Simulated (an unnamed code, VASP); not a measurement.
Pb in VASP and in the unnamed code

```
Pb
1.0
     3.53149    0.00000    0.00000
    -1.76575    3.05836    0.00000
     0.00000    0.00000    5.92376
Pb
2
Direct
  0.33333 0.66667 0.75000
  0.66667 0.33333 0.25000
```

Alike in both runs: functional PBE; k mesh 6 × 6 × 4; occupations gaussian, width 0.05 eV; no spin polarisation.

The unnamed code relaxed the structure, and its values are those at the end. VASP's run is a single point on that final structure, the one shown.

```csv
,VASP,unnamed code
version,VASP 6.6.1,unnamed code
potentials or method,"VASP PAW PBE potentials, release 64 (Pb_d)","scalar-relativistic, plane waves, PAW"
plane-wave cutoff (eV),500,420
valence electrons in the cell,28,28
```

|  | VASP | unnamed code | unnamed code less VASP |
| --- | --- | --- | --- |
| gap on the k mesh at the Fermi level (eV) | none | none | - |
| pressure (GPa) | 0.1 | 0.2 | +0.04 |

A gap of «none» marks a metal or a gap that the smearing closes.

Spin-orbit coupling is off throughout.
